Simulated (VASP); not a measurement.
# Ni in VASP: further runs

Ni is run at these levels: PBE; tasks: single point, relaxation of cell and atoms.

All numbers are computed with VASP 6.6.1; they aren't measurements. Logs are shortened: lines on timing, memory, paths and dates and some standing lists are left out, and cuts for length are marked.

## Step 1: The cell of the first run

The structure is cubic, space group Fm-3m (No. 225). The conventional cell has a = 3.514 Å, b = 3.514 Å, c = 3.514 Å, α = 90.00°, β = 90.00°, γ = 90.00°. Ni (site symmetry m-3m) has 12 Ni at 2.49 Å within 3.3 Å.

## Step 2: Single point, PBE

INCAR

```
SYSTEM = Ni
ALGO = Normal ; EDIFF = 1E-7
ENCUT = 520 ; GGA = PE
ISIF = 2 ; ISMEAR = 1
LASPH = .True. ; LCHARG = .True.
LELF = .True. ; LREAL = .False.
LVHAR = .True. ; LWAVE = .False.
NBANDS = 11 ; NELM = 100
PREC = Accurate ; SIGMA = 0.2
```

KPOINTS

```
k-points
0
Gamma
  15 15 15
  0 0 0
```

POSCAR

```
Ni
1.0
    0.0000000000      1.7572466680      1.7572466680
    1.7572466680      0.0000000000      1.7572466680
    1.7572466680      1.7572466680      0.0000000000
Ni
1
Direct
    0.0000000000      0.0000000000      0.0000000000
```

Potentials or basis: VASP PAW PBE potentials, release 64 (Ni).

Launch:

```console
$ cat potpaw_PBE.64/Ni/POTCAR > POTCAR
$ mpirun -np 1 vasp_std > vasp.out
```

OUTCAR:

```text
SYSTEM = Ni
   EDIFF = 1E-7
   ENCUT = 520
   GGA = PE
   ISIF = 2
   ISMEAR = 1
   LASPH = .True.
   LREAL = .False.
   NELM = 100
   PREC = Accurate

 ion  position               nearest neighbor table
   1  0.000  0.000  0.000-

  LATTYP: Found a face centered cubic cell.
 ALAT       =     3.5144933360

  Lattice vectors:

 A1 = (   0.0000000000,   1.7572466680,   1.7572466680)
 A2 = (   1.7572466680,   0.0000000000,   1.7572466680)
 A3 = (   1.7572466680,   1.7572466680,   0.0000000000)

Analysis of symmetry for initial positions (statically):
=====================================================================
 Subroutine PRICEL returns:
 Original cell was already a primitive cell.

 Routine SETGRP: Setting up the symmetry group for a
 face centered cubic supercell.

 Subroutine GETGRP returns: Found 48 space group operations
 (whereof 48 operations were pure point group operations)
 out of a pool of 48 trial point group operations.

The static configuration has the point symmetry O_h .

Analysis of symmetry for dynamics (positions and initial velocities):
=====================================================================
 Subroutine PRICEL returns:
 Original cell was already a primitive cell.

 Routine SETGRP: Setting up the symmetry group for a
 face centered cubic supercell.

 Subroutine GETGRP returns: Found 48 space group operations
 (whereof 48 operations were pure point group operations)
 out of a pool of 48 trial point group operations.

The dynamic configuration has the point symmetry O_h .

 Subroutine INISYM returns: Found 48 space group operations
 (whereof 48 operations are pure point group operations),
 and found     1 'primitive' translations

----------------------------------------------------------------------------------------

                                     Primitive cell

  volume of cell :      10.8525

  direct lattice vectors                    reciprocal lattice vectors
     0.000000000  1.757246668  1.757246668    -0.284536035  0.284536035  0.284536035
     1.757246668  0.000000000  1.757246668     0.284536035 -0.284536035  0.284536035
     1.757246668  1.757246668  0.000000000     0.284536035  0.284536035 -0.284536035

  length of vectors
     2.485122070  2.485122070  2.485122070     0.492830870  0.492830870  0.492830870

  position of ions in fractional coordinates (direct lattice)
     0.000000000  0.000000000  0.000000000

  ion indices of the primitive-cell ions
   primitive index   ion index
                 1           1

----------------------------------------------------------------------------------------

 KPOINTS: k-points

Automatic generation of k-mesh.
 Grid dimensions read from file:
 generate k-points for:   15   15   15

 Generating k-lattice:

  Cartesian coordinates                     Fractional coordinates (reciprocal lattice)
    -0.018969069  0.018969069  0.018969069     0.066666667  0.000000000  0.000000000
     0.018969069 -0.018969069  0.018969069     0.000000000  0.066666667  0.000000000
     0.018969069  0.018969069 -0.018969069     0.000000000  0.000000000  0.066666667

  Length of vectors
     0.032855391  0.032855391  0.032855391

  Shift w.r.t. Gamma in fractional coordinates (k-lattice)
     0.000000000  0.000000000  0.000000000

 Subroutine IBZKPT returns following result:
 ===========================================

 Found    120 irreducible k-points:

 Following reciprocal coordinates:
            Coordinates               Weight
  0.000000  0.000000  0.000000      1.000000
  0.066667  0.000000  0.000000      8.000000
  0.133333  0.000000  0.000000      8.000000
  0.200000  0.000000  0.000000      8.000000
  0.266667  0.000000  0.000000      8.000000
  0.333333  0.000000  0.000000      8.000000
[... 16 lines left out ...]
  0.133333  0.133333  0.000000      6.000000
  0.200000  0.133333  0.000000     24.000000
 [... further k-points ...]
   k-points           NKPTS =    120   k-points in BZ     NKDIM =    120   number of bands    NBANDS=     11
   number of dos      NEDOS =    301   number of ions     NIONS =      1
   total plane-waves  NPLWV =   5832
   dimension x,y,z NGX =    18 NGY =   18 NGZ =   18
   dimension x,y,z NGXF=    36 NGYF=   36 NGZF=   36
   ions per type =               1
   NGX,Y,Z   is equivalent  to a cutoff of  12.04, 12.04, 12.04 a.u.
   NGXF,Y,Z  is equivalent  to a cutoff of  24.08, 24.08, 24.08 a.u.
 SYSTEM =  Ni
   PREC   = accura    normal or accurate (medium, high low for compatibility)
   ISTART =      0    job   : 0-new  1-cont  2-samecut
   ICHARG =      2    charge: 1-file 2-atom 10-const
   ISPIN  =      1    spin polarized calculation?
   LNONCOLLINEAR =      F non collinear calculations
   LSORBIT =      F    spin-orbit coupling
   LASPH  =      T    aspherical Exc in radial PAW
   ENCUT  =  520.0 eV  38.22 Ry    6.18 a.u.   4.62  4.62  4.62*2*pi/ulx,y,z
   NELM   =    100;   NELMIN=  2; NELMDL= -5     # of ELM steps
   EDIFF  = 0.1E-06   stopping-criterion for ELM
   LREAL  =      F    real-space projection
   EDIFFG = 0.1E-05   stopping-criterion for IOM
   NSW    =      0    number of steps for IOM
   IBRION =     -1    ionic relax: 0-MD 1-quasi-New 2-CG
   NFREE  =      0    steps in history (QN), initial steepest desc. (CG)
   ISIF   =      2    stress and relaxation
   ISYM   =      2    0-nonsym 1-usesym 2-fastsym
   POTIM  = 0.5000    time-step for ionic-motion
   TEBEG  =    0.0;   TEEND  =   0.0 temperature during run
   PSTRESS=    0.0 pullay stress
   NELECT =      10.0000    total number of electrons
   NUPDOWN=      -1.0000    fix difference up-down
   EMIN   =  10.00;   EMAX   =-10.00  energy-range for DOS
   EFERMI =   0.00;   METHOD = LEGACY
   ISMEAR =     1;   SIGMA  =   0.20  broadening in eV -4-tet -1-fermi 0-gaus
   EFERMI_NEDOS =   21; number of points for ismear=-14 and -15
   IALGO  =     38    algorithm
   IMIX   =      4    mixing-type and parameters
     AMIX     =   0.40;   BMIX     =  1.00
     AMIX_MAG =   1.60;   BMIX_MAG =  1.00
  volume/ion in A,a.u.               =      10.85        73.24
  Fermi-wavevector in a.u.,A,eV,Ry     =   1.593060  3.010447 34.529407  2.537840
  Thomas-Fermi vector in A             =   2.691349
   LORBIT       =      0    0 simple, 1 ext, 2 COOP (PROOUT), +10 PAW based schemes
   GGA     = PE    functional components
   LHFCALC =     F    Hartree Fock is set to
   AEXX    =    0.0000 exact exchange contribution
   IVDW    =     0    specifies the selected vdW correction
   LEPSILON=     F    determine dielectric tensor
   LRPA    =     F    only Hartree local field effects (RPA)
 non-spin polarized calculation
 Methfessel and Paxton  Order N= 1 SIGMA  =   0.20
  energy-cutoff  :      520.00
  volume of cell :       10.85
 maximum number of plane-waves:       303
   NGX =  9   NGY =  9   NGZ =  9

 number of electron      10.0000013 magnetization

 Free energy of the ion-electron system (eV)
  ---------------------------------------------------
  ext. energy  EPLUGINS =         0.00000000
  ---------------------------------------------------
  free energy    TOTEN  =        -5.41895613 eV

  energy without entropy =       -5.40977965  energy(sigma->0) =       -5.41589730

 E-fermi :   9.2209     XC(G=0): -13.2684

 val. band max:        9.2089802326   @ k =   0.4667   0.0667   0.0000
 cond. band min:       9.2260659081   @ k =  -0.4000   0.4000   0.0000
 fundamental gap:      0.0170856756
 Fermi energy:         9.2209059814

 k-point     1 :       0.0000    0.0000    0.0000
  band No.  band energies     occupation
      1       0.3666      2.00000
      2       7.3701      2.00000
      3       7.3701      2.00000
      4       7.3701      2.00000
      5       8.4713      2.00000
      6       8.4713      2.00000
      7      33.0748      0.00000
      8      37.0287      0.00000
      9      37.0287      0.00000
     10      37.0287      0.00000
     11      40.0403      0.00000

 k-point     2 :       0.0667    0.0000    0.0000
  band No.  band energies     occupation
      1       0.5409      2.00000
      2       7.3224      2.00000
      3       7.4096      2.00000
      4       7.4096      2.00000
      5       8.4545      2.00000
      6       8.4545      2.00000
      7      32.5012      0.00000
      8      35.1072      0.00000
      9      36.6414      0.00000
     10      36.6414      0.00000
     11      40.6202      0.00000

 k-point     3 :       0.1333    0.0000    0.0000
  band No.  band energies     occupation
      1       1.0530      2.00000
      2       7.1981      2.00000
      3       7.5042      2.00000
      4       7.5042      2.00000
      5       8.4271      2.00000
      6       8.4271      2.00000
      7      29.8540      0.00000
      8      34.0706      0.00000
      9      35.9437      0.00000
     10      35.9437      0.00000
     11      41.1092      0.00000

 k-point     4 :       0.2000    0.0000    0.0000
  band No.  band energies     occupation
      1       1.8648      2.00000
      2       7.0539      2.00000
      3       7.5788      2.00000
      4       7.5788      2.00000
      5       8.4606      2.00000
      6       8.4606      2.00000
      7      26.4505      0.00000
      8      33.6144      0.00000
      9      35.3085      0.00000
     10      35.3085      0.00000
     11      41.1777      0.00000
[... 239 lines left out ...]
 k-point    22 :      -0.0667    0.0667    0.0000
  band No.  band energies     occupation
      1       0.8278      2.00000
      2       7.2368      2.00000
      3       7.4672      2.00000
      4       7.4839      2.00000
      5       8.3736      2.00000
      6       8.4912      2.00000
      7      31.5848      0.00000
      8      33.1614      0.00000
      9      35.7458      0.00000
     10      37.6843      0.00000
     11      40.1409      0.00000

 k-point    23 :       0.1333    0.1333    0.0000
  band No.  band energies     occupation
      1       1.2779      2.00000
      2       7.0427      2.00000
      3       7.6302      2.00000
      4       7.6302      2.00000
      5       8.1810      2.00000
      6       8.5881      2.00007
      7      31.7280      0.00000
      8      32.8688      0.00000
      9      32.8688      0.00000
     10      34.0168      0.00000
     11      40.7253      0.00000

 k-point    24 :       0.2000    0.1333    0.0000
  band No.  band energies     occupation
      1       1.8734      2.00000
      2       6.8808      2.00000
      3       7.7193      2.00000
      4       7.7564      2.00000
      5       8.1228      2.00000
      6       8.6525      2.00044
      7      29.1696      0.00000
      8      31.7549      0.00000
      9      32.1365      0.00000
     10      34.4295      0.00000
     11      38.9836      0.00000

 [... further k-points ...]
[... 5 lines left out ...]
  --------------------------------------------------------------------------------------
  -------------------------------------------------------------------------------------
  Total       -0.0435096     -0.0435096     -0.0435096      0.0000000     -0.0000000      0.0000000
  in kB       -6.4234380     -6.4234380     -6.4234380      0.0000000     -0.0000000      0.0000000
  external PRESSURE =      -6.4234380 kB  Pullay stress =       0.0000000 kB

 VOLUME and BASIS-vectors are now :
 -----------------------------------------------------------------------------
  energy-cutoff  :      520.00
  volume of cell :       10.85
      direct lattice vectors                 reciprocal lattice vectors
     0.000000000  1.757246668  1.757246668    -0.284536035  0.284536035  0.284536035
     1.757246668  0.000000000  1.757246668     0.284536035 -0.284536035  0.284536035
     1.757246668  1.757246668  0.000000000     0.284536035  0.284536035 -0.284536035

 POSITION                                       TOTAL-FORCE (eV/Angst)
 -----------------------------------------------------------------------------------
      0.00000      0.00000      0.00000         0.000000      0.000000      0.000000
 -----------------------------------------------------------------------------------
    total drift:                                0.000000     -0.000000      0.000000

  FREE ENERGIE OF THE ION-ELECTRON SYSTEM (eV)
  ---------------------------------------------------
  free  energy   TOTEN  =        -5.4189561283 eV

  energy  without entropy=       -5.4097796461  energy(sigma->0) =       -5.41589730
```

Run time: 34 s. Hardware: 1 thread of AMD EPYC 7R13, shared host; peak memory 0.1 GiB.

Results:

```
Free energy            : -5.4190 eV
Pressure               : -0.6 GPa
Band gap on the k mesh : zero (band 5 reaches 9.38 eV, above the bottom of band 6 at 8.43 eV)
```

Caveat: the run has no spin polarisation. Spin polarisation is off, so any magnetic state and its effect on volume and gap are missing.

## Step 3: Single point, PBE

INCAR

```
SYSTEM = Ni
PREC = Accurate
ENCUT = 520
EDIFF = 1E-7
ISMEAR = 1
SIGMA = 0.3
LREAL = .FALSE.
LASPH = .TRUE.
NELM = 80
ALGO = Normal
ISIF = 2
LWAVE = .FALSE.
LCHARG = .FALSE.
GGA = PE
NBANDS = 11
```

KPOINTS

```
Automatic mesh
0
G
  15 15 15
  0 0 0
```

POSCAR is that of step 2.

Potentials or basis: VASP PAW PBE potentials, release 64 (Ni).

Launch:

```console
$ cat potpaw_PBE.64/Ni/POTCAR > POTCAR
$ mpirun -np 1 vasp_std > vasp.out
```

Wall time 33 s (1 thread of AMD EPYC 7R13, shared host); peak memory 0.1 GiB.

Results (log left out):

```yaml
Free_energy: -5.4247 eV
Pressure: -0.5 GPa
Band_gap_on_the_k_mesh: zero (band 5 reaches 9.38 eV, above the bottom of band 6 at 8.43 eV)
```

Levels at points of the mesh, in eV from the Fermi level:
```tsv
k point	band 2	band 3	band 4	band 5	band 6	band 7	band 8	band 9
(0.00, 0.00, 0.00)	-1.86	-1.86	-1.86	-0.76	-0.76	23.84	27.80	27.80
```

Caveat: the run has no spin polarisation.

## Step 4: Single point, PBE, collinear spin, antiferromagnetic start

This run uses another cell than the first one: it holds 2 atoms, not 1.

INCAR

```
SYSTEM = Ni
PREC     = Accurate       ! precision mode
ENCUT    = 520            ! plane-wave cutoff, eV
EDIFF    = 1E-7           ! SCF threshold, eV
ISMEAR   = -1             ! smearing method
SIGMA    = 0.05           ! smearing width, eV
LREAL    = .FALSE.        ! projectors in reciprocal space
LASPH    = .TRUE.         ! aspherical terms in the spheres
NELM     = 150            ! most SCF steps
ALGO     = Normal         ! electronic algorithm
ISIF     = 2              ! what is computed and relaxed
LWAVE    = .FALSE.        ! write WAVECAR
LCHARG   = .FALSE.        ! write CHGCAR
ISPIN    = 2              ! spin polarisation
MAGMOM   = 0.8 -0.8       ! initial moments
LORBIT   = 11             ! projections on sites
LMAXMIX  = 4              ! l up to which the mixer works
GGA      = PE             ! functional
NBANDS   = 21             ! bands
```

KPOINTS

```
Automatic mesh
0
G
  13 13 9
  0 0 0
```

POSCAR

```
Ni
1.0
    2.4835174238      0.0000000000      0.0000000000
    0.0000000000      2.4835174238      0.0000000000
    0.0000000000      0.0000000000      3.5125072995
Ni
2
Direct
    0.0000000000      0.0000000000      0.0000000000
    0.5000000000      0.5000000000      0.5000000000
```

Launch:

```console
$ cat potpaw_PBE.64/Ni/POTCAR > POTCAR
$ mpirun -np 1 vasp_std > vasp.out
```

Wall time 2 min (1 thread of Intel Xeon 6975P-C, shared host); peak memory 0.2 GiB.

Results (log left out):

```yaml
Free_energy: -10.8549 eV
Pressure: 0.0 GPa
Band_gap_on_the_k_mesh: zero (filled and empty bands overlap)
Net_moment: 0.00 μB per cell
Site_moments: Ni +0.07, -0.07 μB
Valence_electrons_inside_the_program's_atomic_spheres: Ni 9.32
```

Stress tensor (GPa, compression positive):
```
-0.03  0.00  0.00
 0.00 -0.03  0.00
 0.00  0.00  0.04
```

Levels at points of the mesh, in eV from the Fermi level:
Spin up:
| k point | band 7 | band 8 | band 9 | band 10 | band 11 | band 12 | band 13 | band 14 |
| --- | --- | --- | --- | --- | --- | --- | --- | --- |
| (0.00, 0.00, 0.00) | -0.76 | -0.76 | -0.03 | 0.17 | 0.17 | 2.61 | 9.57 | 15.06 |
Spin down:
| k point | band 8 | band 9 | band 10 | band 11 | band 12 | band 13 |
| --- | --- | --- | --- | --- | --- | --- |
| (0.00, 0.00, 0.00) | -0.76 | -0.03 | 0.17 | 0.17 | 2.61 | 9.57 |

## Step 5: Relaxation of cell and atoms, PBE, collinear spin, antiferromagnetic start

This run uses another cell than the first one: it holds 2 atoms, not 1.

INCAR

```
PREC     = Accurate       # precision mode
ENCUT    = 600            # plane-wave cutoff, eV
EDIFF    = 1E-6           # SCF threshold, eV
ISMEAR   = -1             # smearing method
SIGMA    = 0.05           # smearing width, eV
LREAL    = F              # projectors in reciprocal space
LASPH    = T              # aspherical terms in the spheres
NELM     = 150            # most SCF steps
ALGO     = Normal         # electronic algorithm
ISIF     = 3              # what is computed and relaxed
LWAVE    = F              # write WAVECAR
LCHARG   = F              # write CHGCAR
ISPIN    = 2              # spin polarisation
MAGMOM   = 0.8 -0.8       # initial moments
LORBIT   = 11             # projections on sites
LMAXMIX  = 4              # l up to which the mixer works
GGA      = PE             # functional
IBRION   = 2              # ionic algorithm
NSW      = 80             # ionic steps
EDIFFG   = -0.01          # ionic threshold
```

KPOINTS

```
Automatic mesh
0
Gamma
  13 13 9
```

POSCAR

```
Ni
1.0
    2.4917594441      0.0000000000      0.0000000000
    0.0000000000      2.4917594441      0.0000000000
    0.0000000000      0.0000000000      3.5238800000
Ni
2
Direct
    0.0000000000      0.0000000000      0.0000000000
    0.5000000000      0.5000000000      0.5000000000
```

Launch:

```console
$ cat potpaw_PBE.64/Ni/POTCAR > POTCAR
$ mpirun -np 1 vasp_std > vasp.out
```

It took 2.8 min on 1 thread of Intel Xeon 6975P-C, shared host; peak memory 0.2 GiB.

The run converged. Its results:

- Free energy: -10.8544 eV
- Relaxed volume: 10.83 Å³/atom
- Relaxed cell: a = 2.483 Å, b = 2.483 Å, c = 3.512 Å, α = 90.00°, β = 90.00°, γ = 90.00°
- Space group after relaxing (to 0.05 Å): Fm-3m (No. 225)
- Energy gained by relaxing: 0.7 meV/atom
- Ionic steps: 3
- Pressure after relaxing: 0.1 GPa
- Band gap on the k mesh: zero (filled and empty bands overlap)
- Net moment: 0.00 μB per cell
- Site moments: Ni +0.06, -0.06 μB
- Valence electrons inside the program's atomic spheres: Ni 9.32

Stress tensor (GPa, compression positive):
```
0.05 0.00 0.00
0.00 0.05 0.00
0.00 0.00 0.15
```

The path:
```tsv
step	energy change (eV)	largest force (eV/Å)	pressure (GPa)	volume (Å³)
1	0.0000	0.0000	-1.99	21.88
2	-0.0003	0.0000	1.91	21.45
3	-0.0014	0.0000	0.08	21.65
```

Final structure:
```cif
data_structure
_symmetry_space_group_name_H-M 'P 1'
_symmetry_Int_Tables_number 1
_cell_length_a 2.4830
_cell_length_b 2.4830
_cell_length_c 3.5118
_cell_angle_alpha 90.000
_cell_angle_beta 90.000
_cell_angle_gamma 90.000
_cell_volume 21.65
loop_
_atom_site_label
_atom_site_type_symbol
_atom_site_fract_x
_atom_site_fract_y
_atom_site_fract_z
_atom_site_occupancy
Ni1 Ni 0.00000 0.00000 0.00000 1
Ni2 Ni 0.50000 0.50000 0.50000 1
```

Levels at points of the mesh, in eV from the Fermi level:
Spin up:
| k point | band 8 | band 9 | band 10 | band 11 | band 12 | band 13 |
| --- | --- | --- | --- | --- | --- | --- |
| (0.00, 0.00, 0.00) | -0.76 | -0.03 | 0.17 | 0.17 | 2.62 | 9.58 |
Spin down:
| k point | band 7 | band 8 | band 9 | band 10 | band 11 | band 12 | band 13 | band 14 |
| --- | --- | --- | --- | --- | --- | --- | --- | --- |
| (0.00, 0.00, 0.00) | -0.76 | -0.76 | -0.03 | 0.17 | 0.17 | 2.62 | 9.58 | 15.06 |

## Step 6: Summary

```tsv
task	spin	cell	k mesh	cutoff (eV)	smearing	gap on the mesh (eV)	pressure (GPa)	moment (μB)
single point	off	a = 2.485 Å, angles 60.0°, 1 atom	15 × 15 × 15	520	methfessel-paxton 0.2 eV	none	-0.6	-
single point	off	a = 2.485 Å, angles 60.0°, 1 atom	15 × 15 × 15	520	methfessel-paxton 0.3 eV	none	-0.5	-
single point	collinear, antiferromagnetic start	a = 2.484, b = 2.484, c = 3.513 Å, 2 atoms	13 × 13 × 9	520	fermi-dirac 0.05 eV	none	0.0	0.00
relaxation of cell and atoms	collinear, antiferromagnetic start	relaxed from a = 2.492, b = 2.492, c = 3.524 Å, 2 atoms	13 × 13 × 9	600	fermi-dirac 0.05 eV	none	0.1	0.00
```

Alike in all rows: level PBE; potentials or basis VASP PAW PBE potentials, release 64 (Ni).

Absolute energies hang on the potentials; compare differences alone.
